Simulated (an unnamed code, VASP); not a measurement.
Two plane-wave programs on Ca2Si3N3

```
Ca Si N
1.0
     3.50962    2.02628    2.81493
    -3.50962    2.02628    2.81493
     0.00000   -4.05256    2.81493
Ca Si N
2 3 3
Direct
  0.81985 0.81985 0.81985
  0.18015 0.18015 0.18015
  0.30674 0.50000 0.69326
  0.69326 0.30674 0.50000
  0.50000 0.69326 0.30674
  0.69260 0.00000 0.30740
  0.30740 0.69260 0.00000
  0.00000 0.30740 0.69260
```

Alike in both runs: task single point; functional r2SCAN; k mesh 6 × 6 × 6; occupations gaussian, width 0.1 eV; no spin polarisation.

|  | VASP | unnamed code |
| --- | --- | --- |
| version | VASP 6.6.1 | unnamed code |
| potentials or method | VASP PAW PBE potentials, release 64 (Ca_sv, Si, N) | scalar-relativistic, plane waves, PAW |
| plane-wave cutoff (eV) | 520 | 500 |
| valence electrons in the cell | 47 | 47 |

|  | VASP | unnamed code | unnamed code less VASP |
| --- | --- | --- | --- |
| gap on the k mesh at the Fermi level (eV) | none | none | - |
| pressure (GPa) | -2.6 | -2.8 | -0.21 |
| traceless stress, the component that is largest in VASP (GPa) | -0.49 | -0.58 | -0.091 |
| rms of the force components (eV/Å) | 0.062 | 0.058 | -0.0050 |

VASP's potentials were made for PBE, not for r2SCAN. Atom by atom the forces differ by 0.009 eV/Å (rms over components). A gap of «none» marks a metal or a gap that the smearing closes.

How long it took:

- unnamed code: 189 s of wall time on 1 thread of an Intel Xeon Platinum 8488C (Sapphire Rapids), started by `dft run input.yaml --threads 1 --pin off --max-ram 2560MiB --backend cpu --events-out ev --progress --plain --runs-dir out`.

Each time is that of a single run on a shared host, so it is rough. A time includes anything else that the run computed. The unnamed code was a development build. These times show the scale of the cost.
